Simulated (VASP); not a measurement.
# P (P-1) in VASP: notebook

Runs on P. Level: PBE. Tasks: single point.

Everything below comes from runs of VASP 6.6.1. Logs are shortened: lines on timing, memory, paths and dates and some standing lists are left out, and cuts for length are marked.

**1. The cell of the first run**

The typed cell holds 24 atoms: a = 5.503 Å, b = 10.884 Å, c = 11.235 Å, α = 94.59°, β = 99.64°, γ = 100.55°.

**2. Single point, PBE (z stretched by +2 %, then relaxed in part)**

The input, INCAR:

```
PREC = Accurate
ENCUT = 520
EDIFF = 1E-7
ISMEAR = -1
SIGMA = 0.02
LREAL = Auto
LASPH = True
NELM = 80
ALGO = Normal
ISIF = 2
LWAVE = False
LCHARG = False
GGA = PE
NBANDS = 78
KPAR = 4
```

The input, KPOINTS:

```
regular mesh
0
Gamma
  6 3 3
```

The input, POSCAR:

```
P
1.0
    5.5030000000      0.0000000000      0.0000000000
   -1.9932656975     10.7000881363      0.0000000000
   -1.8812344655     -1.2657911740     11.0038613149
P
24
Direct
    0.0768587024     -0.0081505280      0.6789318510
    0.9231412976      1.0081505280      0.3210681490
    0.5869009817      0.1781725237      0.5400310256
    0.4130990183      0.8218274763      0.4599689744
    0.1726379853      0.0507463563      0.1887210350
    0.8273620147      0.9492536437      0.8112789650
    0.7788814357      0.3772102951      0.5586354305
    0.2211185643      0.6227897049      0.4413645695
    0.6935054354      0.3055599634      0.0277603933
    0.3064945646      0.6944400366      0.9722396067
    0.2369904753      0.0142522496      0.8749163204
    0.7630095247      0.9857477504      0.1250836796
    0.5027247098      0.3164081631      0.6745310115
    0.4972752902      0.6835918369      0.3254689885
    0.3741337497      0.3220583924      0.4787648989
    0.6258662503      0.6779416076      0.5212351011
    0.0806988580      0.3693431003      0.1315119729
    0.9193011420      0.6306568997      0.8684880271
    0.0061532052      0.1459566447      0.8008374214
    0.9938467948      0.8540433553      0.1991625786
    0.8043554955      0.4923708616      0.1356683894
    0.1956445045      0.5076291384      0.8643316106
    0.7645344395      0.3202050468      0.2281499212
    0.2354655605      0.6797949532      0.7718500788
```

Potentials or basis: VASP PAW PBE potentials, release 64 (P).

Command:

```
$ cat potpaw_PBE.64/P/POTCAR > POTCAR
$ mpirun -np 4 vasp_std > vasp.out
```

OUTCAR:

```text
PREC = Accurate
   ENCUT = 520
   EDIFF = 1E-7
   ISMEAR = -1
   LREAL = Auto
   LASPH = True
   NELM = 80
   ISIF = 2
   GGA = PE

 ion  position               nearest neighbor table
   1  0.077  0.992  0.679-  11 2.21   6 2.21  19 2.21
   2  0.923  0.008  0.321-  12 2.21   5 2.21  20 2.21
   3  0.587  0.178  0.540-   7 2.21  15 2.21  13 2.21
   4  0.413  0.822  0.460-   8 2.21  16 2.21  14 2.21
   5  0.173  0.051  0.189-   2 2.21  20 2.21  12 2.21
   6  0.827  0.949  0.811-   1 2.21  19 2.21  11 2.21
[... 16 lines left out ...]
  23  0.765  0.320  0.228-   9 2.21  17 2.21  21 2.21
  24  0.235  0.680  0.772-  10 2.21  18 2.21  22 2.21

  LATTYP: Found a triclinic cell.
 ALAT       =     5.5030000000
 B/A-ratio  =     2.3741015524
 C/A-ratio  =     2.0416218272
 COS(alpha) =     0.0038026135
 COS(beta)  =     0.1674434308
 COS(gamma) =     0.5737810045

  Lattice vectors:

 A1 = (   5.5030000000,   0.0000000000,   0.0000000000)
 A2 = (   7.4962656975, -10.7000881363,   0.0000000000)
 A3 = (   1.8812344655,   1.2657911740, -11.0038613149)

Analysis of symmetry for initial positions (statically):
=====================================================================
 Subroutine PRICEL returns:
 Original cell was already a primitive cell.

 Routine SETGRP: Setting up the symmetry group for a
 triclinic supercell.

 Subroutine GETGRP returns: Found  2 space group operations
 (whereof  2 operations were pure point group operations)
 out of a pool of  2 trial point group operations.

The static configuration has the point symmetry S_2 .

Analysis of symmetry for dynamics (positions and initial velocities):
=====================================================================
 Subroutine PRICEL returns:
 Original cell was already a primitive cell.

 Routine SETGRP: Setting up the symmetry group for a
 triclinic supercell.

 Subroutine GETGRP returns: Found  2 space group operations
 (whereof  2 operations were pure point group operations)
 out of a pool of  2 trial point group operations.

The dynamic configuration has the point symmetry S_2 .
[... 140 lines left out ...]
   LASPH  =      T    aspherical Exc in radial PAW
   ENCUT  =  520.0 eV  38.22 Ry    6.18 a.u.  10.23 20.24 20.89*2*pi/ulx,y,z
   NELM   =     80;   NELMIN=  2; NELMDL= -5     # of ELM steps
   EDIFF  = 0.1E-06   stopping-criterion for ELM
   LREAL  =      T    real-space projection
   EDIFFG = 0.1E-05   stopping-criterion for IOM
   NSW    =      0    number of steps for IOM
   IBRION =     -1    ionic relax: 0-MD 1-quasi-New 2-CG
   NFREE  =      0    steps in history (QN), initial steepest desc. (CG)
   ISIF   =      2    stress and relaxation
   ISYM   =      2    0-nonsym 1-usesym 2-fastsym
   POTIM  = 0.5000    time-step for ionic-motion
   TEBEG  =    0.0;   TEEND  =   0.0 temperature during run
   PSTRESS=    0.0 pullay stress
   NELECT =     120.0000    total number of electrons
   NUPDOWN=      -1.0000    fix difference up-down
   EMIN   =  10.00;   EMAX   =-10.00  energy-range for DOS
   EFERMI =   0.00;   METHOD = LEGACY
   ISMEAR =    -1;   SIGMA  =   0.02  broadening in eV -4-tet -1-fermi 0-gaus
   EFERMI_NEDOS =   21; number of points for ismear=-14 and -15
   IALGO  =     38    algorithm
   IMIX   =      4    mixing-type and parameters
     AMIX     =   0.40;   BMIX     =  1.00
     AMIX_MAG =   1.60;   BMIX_MAG =  1.00
  volume/ion in A,a.u.               =      27.00       182.19
  Fermi-wavevector in a.u.,A,eV,Ry     =   0.933164  1.763424 11.847883  0.870795
  Thomas-Fermi vector in A             =   2.059837
   LORBIT       =      0    0 simple, 1 ext, 2 COOP (PROOUT), +10 PAW based schemes
   GGA     = PE    functional components
   LHFCALC =     F    Hartree Fock is set to
   AEXX    =    0.0000 exact exchange contribution
   IVDW    =     0    specifies the selected vdW correction
   LEPSILON=     F    determine dielectric tensor
   LRPA    =     F    only Hartree local field effects (RPA)
 non-spin polarized calculation
  energy-cutoff  :      520.00
  volume of cell :      647.94
 maximum number of plane-waves:     17463
 NGX is ok and might be reduce to    42

 number of electron     120.0000005 magnetization

 Free energy of the ion-electron system (eV)
  ---------------------------------------------------
  ext. energy  EPLUGINS =         0.00000000
  ---------------------------------------------------
  free energy    TOTEN  =      -126.21125164 eV

  energy without entropy =     -126.21125164  energy(sigma->0) =     -126.21125164

 E-fermi :   1.8298     XC(G=0):  -8.1026

 val. band max:        1.4046834308   @ k =   0.5000   0.0000   0.0000
 cond. band min:       4.4098210820   @ k =   0.0000   0.3333   0.3333
 fundamental gap:      3.0051376512
 Fermi energy:         1.8297962300

 k-point     1 :       0.0000    0.0000    0.0000
  band No.  band energies     occupation
      1     -12.8246      2.00000
      2     -12.7082      2.00000
      3     -12.7073      2.00000
      4     -12.6707      2.00000
      5     -12.6629      2.00000
      6     -12.6282      2.00000
[... 1789 lines left out ...]
     71       5.4718      0.00000
     72       5.5123      0.00000

 [... further k-points ...]

 [bands above 72 left out]

------------------------ aborting loop because EDIFF is reached ----------------------------------------

  FORCE on cell =-STRESS in cart. coord.  units (eV):
  Direction    XX          YY          ZZ          XY          YZ          ZX
  --------------------------------------------------------------------------------------
  -------------------------------------------------------------------------------------
  Total        2.0515673      1.9940819      1.5499830      0.0912002      0.0658338      0.3496964
  in kB        5.0729943      4.9308478      3.8327063      0.2255144      0.1627899      0.8647086
  external PRESSURE =       4.6121828 kB  Pullay stress =       0.0000000 kB

 VOLUME and BASIS-vectors are now :
 -----------------------------------------------------------------------------
  energy-cutoff  :      520.00
  volume of cell :      647.94
      direct lattice vectors                 reciprocal lattice vectors
     5.503000000  0.000000000  0.000000000     0.181719062  0.033851532  0.034960922
    -1.993265698 10.700088136  0.000000000     0.000000000  0.093457174  0.010750523
    -1.881234465 -1.265791174 11.003861315     0.000000000  0.000000000  0.090877190

 POSITION                                       TOTAL-FORCE (eV/Angst)
 -----------------------------------------------------------------------------------
     -2.83130      9.75349      7.47087        -0.053261      0.027137      0.133466
      4.45980     -0.31919      3.53299         0.053261     -0.027137     -0.133466
      1.85865      1.22290      5.94243        -0.045619      0.123243      0.026972
     -0.23015      8.21140      5.06143         0.045619     -0.123243     -0.026972
      0.49385      0.30411      2.07666        -0.105256     -0.077038      0.020291
      1.13465      9.13019      8.92720         0.105256      0.077038     -0.020291
[... 16 lines left out ...]
      3.13978      3.13743      2.51053         0.048325      0.066004     -0.101504
     -1.51128      6.29686      8.49333        -0.048325     -0.066004      0.101504
 -----------------------------------------------------------------------------------
    total drift:                               -0.000000     -0.000000      0.000000

  FREE ENERGIE OF THE ION-ELECTRON SYSTEM (eV)
  ---------------------------------------------------
  free  energy   TOTEN  =      -126.2112516419 eV

  energy  without entropy=     -126.2112516418  energy(sigma->0) =     -126.21125164
```

Run time: 6.8 min. Hardware: 4 MPI ranks of Intel Xeon 6975P-C (Granite Rapids), shared host; peak memory 1.1 GiB.

What came out:

- Free energy: -126.2113 eV
- Pressure: 0.5 GPa
- Largest force: 0.146 eV/Å
- Band gap on the k mesh: 3.01 eV (least direct gap 3.05 eV)

Forces in eV/Å, atoms in the order of the input:
```
P   -0.053  0.027  0.133
P    0.053 -0.027 -0.133
P   -0.046  0.123  0.027
P    0.046 -0.123 -0.027
P   -0.105 -0.077  0.020
P    0.105  0.077 -0.020
P   -0.109 -0.082  0.002
P    0.109  0.082 -0.002
P    0.050  0.057  0.109
P   -0.050 -0.057 -0.109
P   -0.096  0.022 -0.091
P    0.096 -0.022  0.091
P    0.063 -0.005 -0.124
P   -0.063  0.005  0.124
P    0.092 -0.039  0.096
P   -0.092  0.039 -0.096
P   -0.142  0.002  0.001
P    0.142 -0.002 -0.001
P    0.043 -0.132 -0.010
P   -0.043  0.132  0.010
P    0.046 -0.135 -0.007
P   -0.046  0.135  0.007
P    0.048  0.066 -0.102
P   -0.048 -0.066  0.102
```

Levels at points of the mesh, in eV from the valence-band top:
```csv
k point,band 56,band 57,band 58,band 59,band 60,band 61,band 62,band 63,band 64,band 65
"(0.00, 0.00, 0.00)",-0.46,-0.41,-0.36,-0.23,-0.11,3.03,3.17,3.20,3.30,3.40
"(0.50, 0.00, 0.00)",-0.20,-0.16,-0.14,-0.09,0.00,3.10,3.14,3.25,3.33,3.52
```

Caveat: the cell differs from its parent crystal (z stretched by +2 %, then relaxed in part); this functional lacks dispersion, which holds the molecules together, so the pressure and a relaxed volume are unreliable. A k mesh can miss the band edges.

**3. Single point, PBE (25.94 Å³/atom)**

This run uses another cell than the first one, of 25.94 Å³/atom.

The input, INCAR:

```
SYSTEM = P
  PREC = Accurate
  ENCUT = 520
  EDIFF = 1E-7
  ISMEAR = -1
  SIGMA = 0.02
  LREAL = Auto
  LASPH = .True.
  NELM = 80
  ALGO = Normal
  ISIF = 2
  LWAVE = .False.
  LCHARG = .True.
  GGA = PE
  LVHAR = .True.
  NBANDS = 78
  KPAR = 4
```

The input, KPOINTS:

```
regular mesh
0
Gamma
  6 3 3
  0 0 0
```

The input, POSCAR:

```
P
1.0
    5.4660660012      0.0000000000      0.0000000000
   -1.9798876723     10.6282733004      0.0000000000
   -1.8686083504     -1.2572956752     10.7156937955
P
24
Direct
    0.0819563090     -0.0082758683      0.6750683476
    0.9180436910      1.0082758683      0.3249316524
    0.5830195732      0.1787025920      0.5427102373
    0.4169804268      0.8212974080      0.4572897627
    0.1731261268      0.0512270414      0.1912752646
    0.8268738732      0.9487729586      0.8087247354
    0.7735943430      0.3791835888      0.5564855243
    0.2264056570      0.6208164112      0.4435144757
    0.6920651744      0.3005196372      0.0233840778
    0.3079348256      0.6994803628      0.9766159222
    0.2389614779      0.0140578162      0.8768705377
    0.7610385221      0.9859421838      0.1231294623
    0.5056642127      0.3205231313      0.6806346171
    0.4943357873      0.6794768687      0.3193653829
    0.3634765527      0.3216131978      0.4799284218
    0.6365234473      0.6783868022      0.5200715782
    0.0814624943      0.3650498008      0.1313162897
    0.9185375057      0.6349501992      0.8686837103
    0.0085814627      0.1468918925      0.7994618154
    0.9914185373      0.8531081075      0.2005381846
    0.8038893620      0.4894722017      0.1328858210
    0.1961106380      0.5105277983      0.8671141790
    0.7615792756      0.3173106314      0.2292639172
    0.2384207244      0.6826893686      0.7707360828
```

Potentials or basis: VASP PAW PBE potentials, release 64 (P).

Command:

```
$ cat potpaw_PBE.64/P/POTCAR > POTCAR
$ mpirun -np 4 vasp_std > vasp.out
```

OUTCAR:

```text
SYSTEM = P
   PREC = Accurate
   ENCUT = 520
   EDIFF = 1E-7
   ISMEAR = -1
   LREAL = Auto
   LASPH = .True.
   NELM = 80
   ISIF = 2
   GGA = PE

 ion  position               nearest neighbor table
   1  0.082  0.992  0.675-  11 2.21   6 2.21  19 2.21
   2  0.918  0.008  0.325-  12 2.21   5 2.21  20 2.21
   3  0.583  0.179  0.543-  15 2.21   7 2.21  13 2.21
   4  0.417  0.821  0.457-  16 2.21   8 2.21  14 2.21
   5  0.173  0.051  0.191-   2 2.21  20 2.21  12 2.21
   6  0.827  0.949  0.809-   1 2.21  19 2.21  11 2.21
[... 16 lines left out ...]
  23  0.762  0.317  0.229-  17 2.21   9 2.21  21 2.21
  24  0.238  0.683  0.771-  18 2.21  10 2.21  22 2.21

  LATTYP: Found a triclinic cell.
 ALAT       =     5.4660660012
 B/A-ratio  =     2.3741015525
 C/A-ratio  =     2.0032361743
 COS(alpha) =     0.0038754785
 COS(beta)  =     0.1706519518
 COS(gamma) =     0.5737810045

  Lattice vectors:

[... 223 lines left out ...]

 val. band max:        1.7664351459   @ k =   0.5000   0.0000   0.0000
 cond. band min:       4.6367898691   @ k =   0.0000   0.3333   0.3333
 fundamental gap:      2.8703547232
 Fermi energy:         2.2559806131

 k-point     1 :       0.0000    0.0000    0.0000
  band No.  band energies     occupation
      1     -12.5484      2.00000
      2     -12.4082      2.00000
      3     -12.4076      2.00000
      4     -12.3715      2.00000
      5     -12.3600      2.00000
      6     -12.3185      2.00000
[... 1789 lines left out ...]
     71       5.7711      0.00000
     72       5.8318      0.00000

 [... further k-points ...]

 [bands above 72 left out]

------------------------ aborting loop because EDIFF is reached ----------------------------------------

  FORCE on cell =-STRESS in cart. coord.  units (eV):
  Direction    XX          YY          ZZ          XY          YZ          ZX
  --------------------------------------------------------------------------------------
  -------------------------------------------------------------------------------------
  Total        3.0089353      2.8618051      2.7884667      0.0673112      0.1193548      0.4542835
  in kB        7.7440036      7.3653392      7.1765904      0.1732367      0.3071798      1.1691754
  external PRESSURE =       7.4286444 kB  Pullay stress =       0.0000000 kB

 VOLUME and BASIS-vectors are now :
 -----------------------------------------------------------------------------
  energy-cutoff  :      520.00
  volume of cell :      622.53
      direct lattice vectors                 reciprocal lattice vectors
     5.466066001  0.000000000  0.000000000     0.182946931  0.034080265  0.035901094
    -1.979887672 10.628273300  0.000000000     0.000000000  0.094088661  0.011039627
    -1.868608350 -1.257295675 10.715693796     0.000000000  0.000000000  0.093321069

 POSITION                                       TOTAL-FORCE (eV/Angst)
 -----------------------------------------------------------------------------------
     -2.77696      9.69155      7.23383        -0.054236      0.020796      0.124676
      4.39453     -0.32058      3.48187         0.054236     -0.020796     -0.124676
      1.81890      1.21695      5.81552        -0.046092      0.130676      0.024661
     -0.20133      8.15402      4.90018         0.046092     -0.130676     -0.024661
      0.48748      0.30397      2.04965        -0.106542     -0.086705      0.017954
      1.13009      9.06701      8.66605         0.106542      0.086705     -0.017954
[... 16 lines left out ...]
      3.10620      3.08421      2.45672         0.042959      0.071371     -0.108822
     -1.48863      6.28677      8.25897        -0.042959     -0.071371      0.108822
 -----------------------------------------------------------------------------------
    total drift:                               -0.000000     -0.000000     -0.000000

  FREE ENERGIE OF THE ION-ELECTRON SYSTEM (eV)
  ---------------------------------------------------
  free  energy   TOTEN  =      -126.0587396511 eV

  energy  without entropy=     -126.0587396510  energy(sigma->0) =     -126.05873965
```

OSZICAR:

```text
N       E                     dE             d eps       ncg     rms          rms(c)
DAV:   1     0.555988726903E+03    0.55599E+03   -0.47566E+04  4368   0.128E+03
DAV:   2    -0.767171552799E+02   -0.63271E+03   -0.60939E+03  5414   0.212E+02
[... 11 lines left out ...]
DAV:  14    -0.126058739687E+03    0.19037E-05   -0.81403E-05  6112   0.228E-02    0.409E-02
DAV:  15    -0.126058740173E+03   -0.48623E-06   -0.32853E-06  5488   0.545E-03    0.264E-02
DAV:  16    -0.126058739878E+03    0.29498E-06   -0.50634E-06  5272   0.595E-03    0.150E-02
DAV:  17    -0.126058739839E+03    0.39357E-07   -0.15607E-06  5576   0.324E-03    0.347E-03
DAV:  18    -0.126058739691E+03    0.14811E-06   -0.75482E-08  3136   0.901E-04    0.175E-03
DAV:  19    -0.126058739578E+03    0.11292E-06   -0.11590E-07  3104   0.967E-04    0.981E-04
DAV:  20    -0.126058739651E+03   -0.73263E-07   -0.26620E-08  2792   0.549E-04
   1 F= -.12605874E+03 E0= -.12605874E+03  d E =-.249947E-11
```

stdout:

```text
POSCAR found type information on POSCAR P
 POSCAR found :  1 types and      24 ions
 scaLAPACK will be used
 LDA part: xc-table for (Slater+PW92), standard interpolation
 POSCAR, INCAR and KPOINTS ok, starting setup
 FFT: planning ... GRIDC
 FFT: planning ... GRID_SOFT
 FFT: planning ... GRID
 WAVECAR not read
 entering main loop
```

It took 17 min on 4 MPI ranks of AMD EPYC 7R43 (Zen 3), shared host; peak memory 1.1 GiB.

Results:

```yaml
Free_energy: -126.0587 eV
Pressure: 0.7 GPa
Largest_force: 0.142 eV/Å
Band_gap_on_the_k_mesh: 2.87 eV (least direct gap 2.91 eV)
```

Forces on the atoms (eV/Å):
```
P   -0.054  0.021  0.125
P    0.054 -0.021 -0.125
P   -0.046  0.131  0.025
P    0.046 -0.131 -0.025
P   -0.107 -0.087  0.018
P    0.107  0.087 -0.018
P   -0.108 -0.091  0.012
P    0.108  0.091 -0.012
P    0.050  0.056  0.116
P   -0.050 -0.056 -0.116
P   -0.099  0.024 -0.091
P    0.099 -0.024  0.091
P    0.055 -0.001 -0.130
P   -0.055  0.001  0.130
P    0.091 -0.042  0.098
P   -0.091  0.042 -0.098
P   -0.139  0.009 -0.007
P    0.139 -0.009  0.007
P    0.046 -0.133 -0.011
P   -0.046  0.133  0.011
P    0.039 -0.126  0.005
P   -0.039  0.126 -0.005
P    0.043  0.071 -0.109
P   -0.043 -0.071  0.109
```

Caveat: this functional lacks dispersion, which holds the molecules together, so the pressure and a relaxed volume are unreliable. A k mesh can miss the band edges.
